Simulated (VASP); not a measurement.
# GaN (P3m1) in VASP: a series of runs, part 3 of 3

VASP 6.6.1.

## (4) Single point, r2SCAN

This run uses another cell than the first one, of 14.59 Å³/atom, 1.127 times its volume.

POSCAR reads:

```
GaN
1.0
   -3.1799996605      0.0000000000      0.0000000000
   -1.5899998302     -2.7539604900      0.0000000000
    0.0000000000      0.0000000000     13.3320000000
Ga N
4 4
Direct
    0.3333333333      0.3333333333      0.5085789829
    0.3333333333      0.3333333333      0.1210902340
    0.6666666667      0.6666666667      0.7023233573
    0.6666666667      0.6666666667      0.3148346085
    0.3333333333      0.3333333333      0.6538872637
    0.3333333333      0.3333333333      0.2663985149
    0.6666666667      0.6666666667      0.0726541404
    0.6666666667      0.6666666667      0.4601428893
```

INCAR.step1 reads:

```
PREC     = Accurate       # precision mode
ENCUT    = 520            # plane-wave cutoff, eV
ISMEAR   = 0              # smearing method
SIGMA    = 0.05           # smearing width, eV
LREAL    = False          # projectors in reciprocal space
LASPH    = True           # aspherical terms in the spheres
NELM     = 100            # most SCF steps
NBANDS   = 46             # bands
GGA      = PE             # functional
ALGO     = Normal         # electronic algorithm
EDIFF    = 1E-4           # SCF threshold, eV
LWAVE    = True           # write WAVECAR
LCHARG   = False          # write CHGCAR
```

INCAR.step2 reads:

```
PREC     = Accurate       # precision mode
ENCUT    = 520            # plane-wave cutoff, eV
EDIFF    = 1E-7           # SCF threshold, eV
ISMEAR   = 0              # smearing method
SIGMA    = 0.05           # smearing width, eV
LREAL    = False          # projectors in reciprocal space
LASPH    = True           # aspherical terms in the spheres
NELM     = 100            # most SCF steps
ALGO     = Normal         # electronic algorithm
ISIF     = 2              # what is computed and relaxed
LWAVE    = False          # write WAVECAR
LCHARG   = False          # write CHGCAR
METAGGA  = R2SCAN         # meta-GGA
LMIXTAU  = True         
NBANDS   = 46             # bands
ISTART   = 1
```

KPOINTS reads:

```
regular mesh
0
Gamma
  10 10 3
```

Potentials or basis: VASP PAW PBE potentials, release 64 (Ga_d, N).

The run is started by

```console
cat potpaw_PBE.64/Ga_d/POTCAR potpaw_PBE.64/N/POTCAR > POTCAR
cp INCAR.step1 INCAR
mpirun -np 1 vasp_std > vasp.out
cp INCAR.step2 INCAR
mpirun -np 1 vasp_std > vasp.out
```

OUTCAR:

```text
PREC = Accurate
   ENCUT = 520
   EDIFF = 1E-7
   ISMEAR = 0
   LREAL = False
   LASPH = True
   NELM = 100
   ISIF = 2
   METAGGA = R2SCAN
   ISTART = 1

 ion  position               nearest neighbor table
   1  0.333  0.333  0.509-   5 1.94   8 1.95   8 1.95   8 1.95
   2  0.333  0.333  0.121-   6 1.94   7 1.95   7 1.95   7 1.95
   3  0.667  0.667  0.702-   5 1.95   5 1.95   5 1.95
   4  0.667  0.667  0.315-   8 1.94   6 1.95   6 1.95   6 1.95
   5  0.333  0.333  0.654-   1 1.94   3 1.95   3 1.95   3 1.95
   6  0.333  0.333  0.266-   2 1.94   4 1.95   4 1.95   4 1.95
   7  0.667  0.667  0.073-   2 1.95   2 1.95   2 1.95
   8  0.667  0.667  0.460-   4 1.94   1 1.95   1 1.95   1 1.95

  LATTYP: Found a hexagonal cell.
 ALAT       =     3.1799996605
 C/A-ratio  =     4.1924532778

  Lattice vectors:

 A1 = (   1.5899998302,   2.7539604900,   0.0000000000)
 A2 = (  -3.1799996605,   0.0000000000,   0.0000000000)
 A3 = (   0.0000000000,   0.0000000000,  13.3320000000)

Analysis of symmetry for initial positions (statically):
=====================================================================
 Subroutine PRICEL returns:
 Original cell was already a primitive cell.

 Routine SETGRP: Setting up the symmetry group for a
 hexagonal supercell.

 Subroutine GETGRP returns: Found  6 space group operations
 (whereof  6 operations were pure point group operations)
 out of a pool of 24 trial point group operations.

The static configuration has the point symmetry C_3v.

Analysis of symmetry for dynamics (positions and initial velocities):
=====================================================================
 Subroutine PRICEL returns:
 Original cell was already a primitive cell.
[... 134 lines left out ...]
   EFERMI =   0.00;   METHOD = LEGACY
   ISMEAR =     0;   SIGMA  =   0.05  broadening in eV -4-tet -1-fermi 0-gaus
   EFERMI_NEDOS =   21; number of points for ismear=-14 and -15
   IALGO  =     38    algorithm
   IMIX   =      4    mixing-type and parameters
     AMIX     =   0.40;   BMIX     =  1.00
     AMIX_MAG =   1.60;   BMIX_MAG =  1.00
  volume/ion in A,a.u.               =      14.59        98.49
  Fermi-wavevector in a.u.,A,eV,Ry     =   1.393453  2.633244 26.418583  1.941711
  Thomas-Fermi vector in A             =   2.517098
   LORBIT       =      0    0 simple, 1 ext, 2 COOP (PROOUT), +10 PAW based schemes
   METAGGA = R2SCAN    functional components
   LHFCALC =     F    Hartree Fock is set to
   AEXX    =    0.0000 exact exchange contribution
   IVDW    =     0    specifies the selected vdW correction
   LEPSILON=     F    determine dielectric tensor
   LRPA    =     F    only Hartree local field effects (RPA)
 non-spin polarized calculation
 Gauss-broadening in eV      SIGMA  =   0.05
  energy-cutoff  :      520.00
  volume of cell :      116.76
 maximum number of plane-waves:      3164
   NGX = 11   NGY = 11   NGZ = 49

 number of electron      72.0000002 magnetization

 Free energy of the ion-electron system (eV)
  ---------------------------------------------------
  ext. energy  EPLUGINS =         0.00000000
  ---------------------------------------------------
  free energy    TOTEN  =       -83.91644599 eV

  energy without entropy =      -83.90630251  energy(sigma->0) =      -83.91137425

 E-fermi :   3.5781     XC(G=0): -10.7514

 val. band max:        3.5704546692   @ k =  -0.4000   0.3000   0.0000
 cond. band min:       3.5939035827   @ k =   0.2000   0.1000   0.0000
 fundamental gap:      0.0234489136
 Fermi energy:         3.5780883857

 k-point     1 :       0.0000    0.0000    0.0000
  band No.  band energies     occupation
      1     -15.2307      2.00000
      2     -14.2476      2.00000
      3     -13.2041      2.00000
      4     -12.8907      2.00000
      5     -12.8907      2.00000
      6     -12.7149      2.00000
[... 1165 lines left out ...]
     45      11.7862      0.00000
     46      12.9747      0.00000

 [... further k-points ...]
[... 5 lines left out ...]
  --------------------------------------------------------------------------------------
  -------------------------------------------------------------------------------------
  Total       -0.4463338     -0.4463338      2.2212209      0.0000000      0.0000000      0.0000000
  in kB       -6.1247763     -6.1247763     30.4805109      0.0000000      0.0000000      0.0000000
  external PRESSURE =       6.0769861 kB  Pullay stress =       0.0000000 kB

 VOLUME and BASIS-vectors are now :
 -----------------------------------------------------------------------------
  energy-cutoff  :      520.00
  volume of cell :      116.76
      direct lattice vectors                 reciprocal lattice vectors
    -3.179999661  0.000000000  0.000000000    -0.314465442  0.181556708  0.000000000
    -1.589999830 -2.753960490  0.000000000     0.000000000 -0.363113416  0.000000000
     0.000000000  0.000000000 13.332000000     0.000000000  0.000000000  0.075007501

 POSITION                                       TOTAL-FORCE (eV/Angst)
 -----------------------------------------------------------------------------------
     -1.59000     -0.91799      6.78038        -0.000000     -0.000000     -1.390817
     -1.59000     -0.91799      1.61437        -0.000000     -0.000000     -2.176934
     -3.18000     -1.83597      9.36337        -0.000000     -0.000000     -0.042883
     -3.18000     -1.83597      4.19738        -0.000000      0.000000     -1.339893
     -1.59000     -0.91799      8.71762         0.000000      0.000000      1.141263
     -1.59000     -0.91799      3.55163         0.000000      0.000000      1.490109
     -3.18000     -1.83597      0.96862         0.000000      0.000000      1.143849
     -3.18000     -1.83597      6.13463         0.000000      0.000000      1.175306
 -----------------------------------------------------------------------------------
    total drift:                               -0.000000     -0.000000     -0.031671

  FREE ENERGIE OF THE ION-ELECTRON SYSTEM (eV)
  ---------------------------------------------------
  free  energy   TOTEN  =       -83.9164459872 eV

  energy  without entropy=      -83.9063025080  energy(sigma->0) =      -83.91137425
```

OUTCAR.step1:

```text
PREC = Accurate
   ENCUT = 520
   ISMEAR = 0
   LREAL = False
   LASPH = True
[... 1420 lines left out ...]
     -1.59000     -0.91799      8.71762        -0.000000     -0.000000      1.378908
     -1.59000     -0.91799      3.55163        -0.000000     -0.000000      1.420260
     -3.18000     -1.83597      0.96862        -0.000000     -0.000000      0.984199
     -3.18000     -1.83597      6.13463        -0.000000     -0.000000      1.097058
 -----------------------------------------------------------------------------------
    total drift:                               -0.000009     -0.000005     -0.067620

  FREE ENERGIE OF THE ION-ELECTRON SYSTEM (eV)
  ---------------------------------------------------
  free  energy   TOTEN  =       -45.3409328961 eV

  energy  without entropy=      -45.3330736874  energy(sigma->0) =      -45.33700329
```

OSZICAR.step1:

```text
N       E                     dE             d eps       ncg     rms          rms(c)
DAV:   1     0.819626583227E+03    0.81963E+03   -0.33653E+04  3650   0.272E+03
DAV:   2     0.109636020404E+03   -0.70999E+03   -0.67253E+03  3480   0.710E+02
DAV:   3    -0.416118751946E+02   -0.15125E+03   -0.14650E+03  3862   0.218E+02
DAV:   4    -0.551552010122E+02   -0.13543E+02   -0.13403E+02  4308   0.673E+01
DAV:   5    -0.555975300060E+02   -0.44233E+00   -0.44141E+00  4248   0.122E+01    0.161E+01
DAV:   6    -0.455162183952E+02    0.10081E+02   -0.44204E+01  5648   0.910E+01    0.849E+00
DAV:   7    -0.471269597391E+02   -0.16107E+01   -0.50521E+01  4552   0.296E+01    0.585E+00
DAV:   8    -0.460403999821E+02    0.10866E+01   -0.13991E+00  4428   0.248E+01    0.458E+00
DAV:   9    -0.472542136535E+02   -0.12138E+01   -0.30885E+01  5592   0.360E+01    0.898E+00
DAV:  10    -0.456514733364E+02    0.16027E+01   -0.24594E+00  4464   0.103E+01    0.526E+00
DAV:  11    -0.453656815104E+02    0.28579E+00   -0.24003E+00  5200   0.520E+00    0.154E+00
DAV:  12    -0.454280105896E+02   -0.62329E-01   -0.89121E-01  3958   0.453E+00    0.270E+00
DAV:  13    -0.454015745343E+02    0.26436E-01   -0.39392E-02  4690   0.235E+00    0.256E+00
DAV:  14    -0.453720331182E+02    0.29541E-01   -0.44777E-02  4978   0.137E+00    0.192E+00
DAV:  15    -0.453406789446E+02    0.31354E-01   -0.11252E-01  4878   0.117E+00    0.679E-01
DAV:  16    -0.453374772094E+02    0.32017E-02   -0.44750E-02  5488   0.651E-01    0.209E-01
DAV:  17    -0.453408624636E+02   -0.33853E-02   -0.11773E-02  4464   0.530E-01    0.538E-01
DAV:  18    -0.453409328961E+02   -0.70433E-04   -0.60040E-04  4014   0.264E-01
   1 F= -.45340933E+02 E0= -.45337003E+02  d E =-.785921E-02
```

It took 11 min on 1 thread of Intel Xeon 6975P-C (Granite Rapids), shared host; peak memory 0.33 GiB.

Results:

- Free energy: -83.9164 eV
- Pressure: 0.6 GPa
- Largest force: 2.177 eV/Å
- Band gap on the k mesh: zero (band 36 reaches 4.07 eV, above the bottom of band 37 at 3.56 eV)

Forces on the atoms (eV/Å):
```
Ga   0.000  0.000 -1.391
Ga   0.000  0.000 -2.177
Ga   0.000  0.000 -0.043
Ga   0.000  0.000 -1.340
N    0.000  0.000  1.141
N    0.000  0.000  1.490
N    0.000  0.000  1.144
N    0.000  0.000  1.175
```

Levels at points of the mesh, in eV from the Fermi level:
```csv
k point,band 33,band 34,band 35,band 36,band 37,band 38,band 39,band 40
"(0.00, 0.00, 0.00)",-1.05,-1.05,-0.31,0.49,0.49,2.56,3.04,3.78
"(0.50, 0.00, 0.00)",-2.59,-2.45,-0.88,-0.17,0.39,2.79,4.04,4.68
```

Caveat: the PAW data sets were made with another functional, which shifts forces and pressure a little.

## (5) Summary

| cell | gap on the mesh (eV) | pressure (GPa) | largest force (eV/Å) |
| --- | --- | --- | --- |
| a = 3.180, b = 3.180, c = 11.832 Å, angles 90.0, 90.0, 60.0°, 8 atoms | none | -0.9 | 2.48 |
| a = 3.180, b = 3.180, c = 12.332 Å, angles 90.0, 90.0, 60.0°, 8 atoms | none | -0.1 | 2.36 |
| a = 3.180, b = 3.180, c = 13.332 Å, angles 90.0, 90.0, 60.0°, 8 atoms | none | 0.6 | 2.18 |

Alike in all rows: task single point; level r2SCAN; potentials or basis VASP PAW PBE potentials, release 64 (Ga_d, N); no spin polarisation; k mesh 10 × 10 × 3; cutoff (eV) 520; smearing gaussian 0.05 eV.

Caveats: the PAW data sets were made with another functional, which shifts forces and pressure a little.

Absolute energies hang on the potentials; compare differences alone.
